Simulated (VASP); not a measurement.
# Li (P6_3/mmc) in VASP: further runs

Li is run at these levels: PBE+D3(BJ); tasks: single point, relaxation of cell and atoms.

Everything below comes from runs of VASP 6.6.1. Logs are shortened: lines on timing, memory, paths and dates and some standing lists are left out, and cuts for length are marked.

**1. The cell of the first run**

Symmetry: P6_3/mmc, No. 194, hexagonal system. The conventional cell has a = 3.354 Å, b = 3.354 Å, c = 10.911 Å, α = 90.00°, β = 90.00°, γ = 120.00°. Li (site symmetry -3m) has 12 Li at 3.35 Å within 4.4 Å. Li (site symmetry -6m2) has 12 Li at 3.35 Å within 4.4 Å.

This isn't the form of Li at room conditions, which is bcc.

**2. Single point, PBE+D3(BJ)**

Input file INCAR:

```
PREC = Accurate
ENCUT = 750
EDIFF = 1E-6
ISMEAR = 0
SIGMA = 0.1
LREAL = False
LASPH = True
NELM = 120
ALGO = Normal
ISIF = 2
LWAVE = False
LCHARG = False
GGA = PE
IVDW = 12
NBANDS = 14
GGA_COMPAT = False
```

Input file KPOINTS:

```
regular mesh
0
Gamma
  6 6 2
```

Input file POSCAR:

```
Li
1.0
    3.3538193903      0.0000000000      0.0000000000
   -1.6769096951      2.9044927917      0.0000000000
    0.0000000000      0.0000000000     10.9106072764
Li
4
Direct
    0.0000000000      0.0000000000      0.0000000000
    0.3333333333      0.6666666667      0.7500000000
    0.0000000000      0.0000000000      0.5000000000
    0.6666666667      0.3333333333      0.2500000000
```

Potentials or basis: VASP PAW PBE potentials, release 64 (Li_sv).

Launch:

```
> cat potpaw_PBE.64/Li_sv/POTCAR > POTCAR
> mpirun -np 1 vasp_std > vasp.out
```

OUTCAR:

```text
PREC = Accurate
   ENCUT = 750
   EDIFF = 1E-6
   ISMEAR = 0
   LREAL = False
   LASPH = True
   NELM = 120
   ISIF = 2
   GGA = PE
   IVDW = 12
 IVDW          = 12

 ion  position               nearest neighbor table
   1  0.000  0.000  0.000-
   2  0.333  0.667  0.750-
   3  0.000  0.000  0.500-
   4  0.667  0.333  0.250-

  LATTYP: Found a hexagonal cell.
 ALAT       =     3.3538193903
 C/A-ratio  =     3.2531886803

  Lattice vectors:

 A1 = (   3.3538193903,   0.0000000000,   0.0000000000)
 A2 = (  -1.6769096951,   2.9044927917,   0.0000000000)
 A3 = (   0.0000000000,   0.0000000000,  10.9106072764)

Analysis of symmetry for initial positions (statically):
=====================================================================
 Subroutine PRICEL returns:
 Original cell was already a primitive cell.

 Routine SETGRP: Setting up the symmetry group for a
 hexagonal supercell.

 Subroutine GETGRP returns: Found 24 space group operations
 (whereof 12 operations were pure point group operations)
 out of a pool of 24 trial point group operations.

The static configuration has the point symmetry D_3d.
 The point group associated with its full space group is D_6h.

Analysis of symmetry for dynamics (positions and initial velocities):
=====================================================================
 Subroutine PRICEL returns:
 Original cell was already a primitive cell.

 Routine SETGRP: Setting up the symmetry group for a
 hexagonal supercell.

 Subroutine GETGRP returns: Found 24 space group operations
 (whereof 12 operations were pure point group operations)
 out of a pool of 24 trial point group operations.

The dynamic configuration has the point symmetry D_3d.
 The point group associated with its full space group is D_6h.

 Subroutine INISYM returns: Found 24 space group operations
 (whereof 12 operations are pure point group operations),
 and found     1 'primitive' translations

----------------------------------------------------------------------------------------

                                     Primitive cell

  volume of cell :     106.2818

  direct lattice vectors                    reciprocal lattice vectors
     3.353819390  0.000000000  0.000000000     0.298167517  0.172147096  0.000000000
    -1.676909695  2.904492792  0.000000000     0.000000000  0.344294192  0.000000000
     0.000000000  0.000000000 10.910607276     0.000000000  0.000000000  0.091653927

[... 88 lines left out ...]
   NUPDOWN=      -1.0000    fix difference up-down
   EMIN   =  10.00;   EMAX   =-10.00  energy-range for DOS
   EFERMI =   0.00;   METHOD = LEGACY
   ISMEAR =     0;   SIGMA  =   0.10  broadening in eV -4-tet -1-fermi 0-gaus
   EFERMI_NEDOS =   21; number of points for ismear=-14 and -15
   IALGO  =     38    algorithm
   IMIX   =      4    mixing-type and parameters
     AMIX     =   0.40;   BMIX     =  1.00
     AMIX_MAG =   1.60;   BMIX_MAG =  1.00
  volume/ion in A,a.u.               =      26.57       179.31
  Fermi-wavevector in a.u.,A,eV,Ry     =   0.791253  1.495252  8.518363  0.626082
  Thomas-Fermi vector in A             =   1.896757
   LORBIT       =      0    0 simple, 1 ext, 2 COOP (PROOUT), +10 PAW based schemes
   GGA     = PE    functional components
   LHFCALC =     F    Hartree Fock is set to
   AEXX    =    0.0000 exact exchange contribution
   IVDW    =    12    specifies the selected vdW correction
   LEPSILON=     F    determine dielectric tensor
   LRPA    =     F    only Hartree local field effects (RPA)
 non-spin polarized calculation
 Gauss-broadening in eV      SIGMA  =   0.10
  energy-cutoff  :      750.00
  volume of cell :      106.28
 maximum number of plane-waves:      5023
 NGX is ok and might be reduce to    30
   NGX = 15   NGY = 15   NGZ = 49

 number of electron      11.9999988 magnetization

 Free energy of the ion-electron system (eV)
  ---------------------------------------------------
  ext. energy  EPLUGINS =         0.00000000
  ---------------------------------------------------
  free energy    TOTEN  =        -7.40274354 eV

  energy without entropy =       -7.39744166  energy(sigma->0) =       -7.40009260

 E-fermi :  -0.1476     XC(G=0):  -6.4183

 val. band max:       -0.2654600428   @ k =   0.3333   0.1667   0.5000
 cond. band min:      -0.0302881305   @ k =   0.5000   0.0000   0.0000
 fundamental gap:      0.2351719122
 Fermi energy:        -0.1476382558

 k-point     1 :       0.0000    0.0000    0.0000
  band No.  band energies     occupation
      1     -47.0523      2.00000
      2     -47.0496      2.00000
      3     -47.0490      2.00000
      4     -47.0463      2.00000
      5      -3.2494      2.00000
      6      -2.2436      2.00000
      7      -2.2426      2.00000
      8       0.0554      0.00408
      9       2.1148      0.00000
     10       6.5863      0.00000
     11       6.5900      0.00000
     12      10.2619      0.00000
     13      10.2620      0.00000
     14      10.7530      0.00000
[... 207 lines left out ...]
      1     -47.0453      2.00000
      2     -47.0453      2.00000
      3     -47.0448      2.00000
      4     -47.0448      2.00000
      5       1.3358      0.00000
      6       1.3358      0.00000
      7       1.7864      0.00000
      8       1.7864      0.00000
      9       2.0104      0.00000
     10       2.0104      0.00000
     11       3.4044      0.00000
     12       3.4044      0.00000
     13       5.0120      0.00000
     14       5.0121      0.00000

------------------------ aborting loop because EDIFF is reached ----------------------------------------

 Edisp (eV)   -0.51821

 E8    (eV) :    -0.2179

  FORCE on cell =-STRESS in cart. coord.  units (eV):
  Direction    XX          YY          ZZ          XY          YZ          ZX
  --------------------------------------------------------------------------------------
  -------------------------------------------------------------------------------------
  Total      -1.93563    -1.93563    -2.52822    -0.00000     0.00000     0.00000
  in kB     -29.17918   -29.17918   -38.11248    -0.00000     0.00000     0.00000
  external pressure =      -32.16 kB  Pullay stress =        0.00 kB

 VOLUME and BASIS-vectors are now :
 -----------------------------------------------------------------------------
  energy-cutoff  :      750.00
  volume of cell :      106.28
      direct lattice vectors                 reciprocal lattice vectors
     3.353819390  0.000000000  0.000000000     0.298167517  0.172147096  0.000000000
    -1.676909695  2.904492792  0.000000000     0.000000000  0.344294192  0.000000000
     0.000000000  0.000000000 10.910607276     0.000000000  0.000000000  0.091653927

 POSITION                                       TOTAL-FORCE (eV/Angst)
 -----------------------------------------------------------------------------------
      0.00000      0.00000      0.00000        -0.000000      0.000000      0.000000
     -0.00000      1.93633      8.18296         0.000000      0.000000      0.000000
      0.00000      0.00000      5.45530        -0.000000      0.000000      0.000000
      1.67691      0.96816      2.72765        -0.000000      0.000000     -0.000000
 -----------------------------------------------------------------------------------
    total drift:                                0.000000      0.000000      0.000000

  FREE ENERGIE OF THE ION-ELECTRON SYSTEM (eV)
  ---------------------------------------------------
  free  energy   TOTEN  =        -7.9209565331 eV

  energy  without entropy=       -7.9156546537  energy(sigma->0) =       -7.91830559
```

Run time: 29 s. Hardware: 1 thread of Intel Xeon 8259CL, shared host; peak memory 0.28 GiB.

Results:

```
Free energy                : -7.9210 eV
Pressure                   : -3.2 GPa
Band gap on the k mesh     : zero (bands 6 and 7 overlap by 3.58 eV)
Dispersion energy per atom : -0.130 eV
```

Caveat: the k points lie up to 0.36 Å⁻¹ apart, too coarse for converged energies and pressures of a metal.

**3. Single point, PBE+D3(BJ)**

This run uses another cell than the first one, of 18.29 Å³/atom.

Input file INCAR:

```
SYSTEM = Li
PREC     = Accurate       ! precision mode
ENCUT    = 750            ! plane-wave cutoff, eV
EDIFF    = 1E-6           ! SCF threshold, eV
ISMEAR   = 0              ! smearing method
SIGMA    = 0.1            ! smearing width, eV
LREAL    = .False.        ! projectors in reciprocal space
LASPH    = .True.         ! aspherical terms in the spheres
NELM     = 120            ! most SCF steps
ALGO     = Normal         ! electronic algorithm
ISIF     = 2              ! what is computed and relaxed
LWAVE    = .False.        ! write WAVECAR
LCHARG   = .True.         ! write CHGCAR
GGA      = PE             ! functional
IVDW     = 12             ! dispersion correction
LELF     = .True.         ! ELF
LVHAR    = .True.       
NBANDS   = 14             ! bands
GGA_COMPAT= .False.
```

Input file KPOINTS:

```
regular mesh
0
Gamma
  12 12 4
  0 0 0
```

Input file POSCAR:

```
Li
1.0
    2.9683878761      0.0000000000      0.0000000000
   -1.4841939380      2.5706993090      0.0000000000
    0.0000000000      0.0000000000      9.5871101515
Li
4
Direct
    0.0000000000      0.0000000000      0.0000000000
    0.3333333333      0.6666666667      0.7500000000
    0.0000000000      0.0000000000      0.5000000000
    0.6666666667      0.3333333333      0.2500000000
```

Potentials or basis: VASP PAW PBE potentials, release 64 (Li_sv).

Launch:

```
> cat potpaw_PBE.64/Li_sv/POTCAR > POTCAR
> mpirun -np 1 vasp_std > vasp.out
```

Wall time 96 s (1 thread of Intel Xeon 8259CL, shared host); peak memory 0.28 GiB.

The run converged. Its results:

```
Free energy                : -8.3513 eV
Pressure                   : -0.2 GPa
Band gap on the k mesh     : zero (bands 6 and 7 overlap by 4.13 eV)
Dispersion energy per atom : -0.187 eV
```

Levels at points of the mesh, in eV from the Fermi level:
```
           k point  band 3  band 4  band 5  band 6  band 7  band 8  band 9  band 10
(0.00, 0.00, 0.00)  -46.30  -46.28   -3.66   -2.49   -2.49    0.05    3.40     8.79
(0.50, 0.00, 0.00)  -46.28  -46.28   -0.07    0.54    0.73    1.38    3.71     3.74
(0.00, 0.00, 0.50)  -46.29  -46.29   -3.37   -3.37   -1.09   -1.09    5.26     5.26
(0.50, 0.00, 0.50)  -46.28  -46.28    0.12    0.12    1.15    1.15    4.02     4.02
```

**4. Single point, PBE+D3(BJ)**

This run uses another cell than the first one, of 18.26 Å³/atom.

Input file INCAR:

```
PREC = Accurate
ENCUT = 750
EDIFF = 1E-6
ISMEAR = 0
SIGMA = 0.1
LREAL = False
LASPH = True
NELM = 120
ALGO = Normal
ISIF = 2
LWAVE = False
LCHARG = False
GGA = PE
IVDW = 12
NBANDS = 14
GGA_COMPAT = False
```

Input file KPOINTS:

```
Automatic mesh
0
Gamma
  18 18 6
```

Input file POSCAR:

```
Li
1.0
    2.9514080082      0.0000000000      0.0000000000
   -1.4757040041      2.5559943121      0.0000000000
    0.0000000000      0.0000000000      9.6825822973
Li
4
Direct
    0.0000000000      0.0000000000      0.0000000000
    0.3333333333      0.6666666667      0.7500000000
    0.0000000000      0.0000000000      0.5000000000
    0.6666666667      0.3333333333      0.2500000000
```

Launch:

```
> cat potpaw_PBE.64/Li_sv/POTCAR > POTCAR
> mpirun -np 1 vasp_std > vasp.out
```

It took 3.5 min on 1 thread of Intel Xeon 8259CL, shared host; peak memory 0.37 GiB.

The run converged. Its results:

- Free energy: -8.3457 eV
- Pressure: -0.2 GPa
- Band gap on the k mesh: zero (bands 6 and 7 overlap by 4.21 eV)
- Dispersion energy per atom: -0.188 eV

Levels at points of the mesh, in eV from the Fermi level:
| k point | band 4 | band 5 | band 6 | band 7 | band 8 | band 9 |
| --- | --- | --- | --- | --- | --- | --- |
| (0.00, 0.00, 0.00) | -46.31 | -3.69 | -2.54 | -2.54 | -0.07 | 3.25 |
| (0.50, 0.00, 0.00) | -46.30 | -0.07 | 0.55 | 0.72 | 1.38 | 3.72 |
| (0.00, 0.00, 0.50) | -46.31 | -3.40 | -3.40 | -1.17 | -1.17 | 5.06 |
| (0.50, 0.00, 0.50) | -46.30 | 0.13 | 0.13 | 1.15 | 1.15 | 4.01 |

**5. Relaxation of cell and atoms, PBE+D3(BJ)**

Input file INCAR:

```
SYSTEM = Li
  ALGO = Normal
  EDIFF = 1E-7
  EDIFFG = -0.01
  ENCUT = 750
  GGA = PE
  GGA_COMPAT = .False.
  IBRION = 2
  ISIF = 3
  ISMEAR = 0
  IVDW = 12
  LASPH = .True.
  LCHARG = .False.
  LREAL = .False.
  LWAVE = .False.
  NELM = 120
  NELMIN = 4
  NSW = 80
  PREC = Accurate
  SIGMA = 0.1
```

Input file KPOINTS:

```
k-points
0
Gamma
  12 12 4
  0 0 0
```

Input file POSCAR:

```
Li
1.0
    3.3538193903      0.0000000000      0.0000000000
   -1.6769096951      2.9044927917      0.0000000000
    0.0000000000      0.0000000000     10.9106072764
Li
4
Direct
    0.0000000000      0.0000000000      0.0000000000
    0.3333333333      0.6666666667      0.7500000000
    0.0000000000      0.0000000000      0.5000000000
    0.6666666667      0.3333333333      0.2500000000
```

Launch:

```
> cat potpaw_PBE.64/Li_sv/POTCAR > POTCAR
> mpirun -np 1 vasp_std > vasp.out
```

Wall time 12 min (1 thread of Intel Xeon 8259CL, shared host); peak memory 0.34 GiB.

Results (log left out):

```
Free energy                           : -8.3585 eV
Relaxed volume                        : 18.32 Å³/atom
Relaxed cell                          : a = 2.971 Å, b = 2.971 Å, c = 9.587 Å, α = 90.00°, β = 90.00°, γ = 120.00°
Space group after relaxing (to 0.1 Å) : P6_3/mmc (No. 194)
Energy gained by relaxing             : 108.4 meV/atom
Ionic steps                           : 10
Pressure after relaxing               : -0.1 GPa
Band gap on the k mesh                : zero (bands 6 and 7 overlap by 4.13 eV)
Dispersion energy per atom            : -0.187 eV
```

The path:
| step | energy change (eV) | largest force (eV/Å) | pressure (GPa) | volume (Å³) |
| --- | --- | --- | --- | --- |
| 1 | 0.0000 | 0.0000 | -3.24 | 106.28 |
| 2 | -0.1548 | 0.0000 | -2.90 | 98.23 |
| 3 | -0.3735 | 0.0000 | -1.68 | 83.40 |
| 4 | -0.2403 | 0.0000 | 5.01 | 58.37 |
| 5 | -0.4316 | 0.0000 | -0.34 | 74.65 |
| 6 | -0.4335 | 0.0000 | 0.01 | 72.91 |
| 7 | -0.4333 | 0.0000 | -0.12 | 73.50 |
| 8 | -0.4334 | 0.0000 | -0.12 | 73.49 |
| 9 | -0.4335 | 0.0000 | -0.11 | 73.47 |
| 10 | -0.4336 | 0.0000 | -0.08 | 73.28 |

Final structure:
```
Li
1.0
     2.97098    0.00000    0.00000
    -1.48549    2.57295    0.00000
     0.00000    0.00000    9.58702
Li
4
Cartesian
  0.0000 0.0000 0.0000
  0.0000 1.7153 7.1903
  0.0000 0.0000 4.7935
  1.4855 0.8576 2.3968
```

Levels at points of the mesh, in eV from the Fermi level:
```tsv
k point	band 4	band 5	band 6	band 7	band 8	band 9
(0.00, 0.00, 0.00)	-46.28	-3.66	-2.49	-2.49	0.05	3.39
(0.50, 0.00, 0.00)	-46.28	-0.08	0.54	0.73	1.38	3.70
(0.00, 0.00, 0.50)	-46.29	-3.37	-3.37	-1.08	-1.08	5.26
(0.50, 0.00, 0.50)	-46.28	0.12	0.12	1.15	1.15	4.01
```

Caveat: the volume moved by over 15 % at a fixed basis, so the end points are rough.

**6. Overview**

```csv
task,cell,k mesh,gap on the mesh (eV),pressure (GPa)
single point,"a = 3.354, b = 3.354, c = 10.911 Å, angles 90.0, 90.0, 120.0°, 4 atoms",6 × 6 × 2,none,-3.2
single point,"a = 2.968, b = 2.968, c = 9.587 Å, angles 90.0, 90.0, 120.0°, 4 atoms",12 × 12 × 4,none,-0.2
single point,"a = 2.951, b = 2.951, c = 9.683 Å, angles 90.0, 90.0, 120.0°, 4 atoms",18 × 18 × 6,none,-0.2
relaxation of cell and atoms,"relaxed from a = 3.354, b = 3.354, c = 10.911 Å, angles 90.0, 90.0, 120.0°, 4 atoms",12 × 12 × 4,none,-0.1
```

Alike in all rows: level PBE+D3(BJ); potentials or basis VASP PAW PBE potentials, release 64 (Li_sv); no spin polarisation; cutoff (eV) 750; smearing gaussian 0.1 eV.

Caveats: some runs use coarse meshes; the volume moved by over 15 % at a fixed basis, so the end points are rough (at least some runs).

Total energies depend on the potentials used, so only differences within one code and one set of settings carry meaning.

The gap in the log of VASP goes by the Fermi energy; the results here count the filled bands.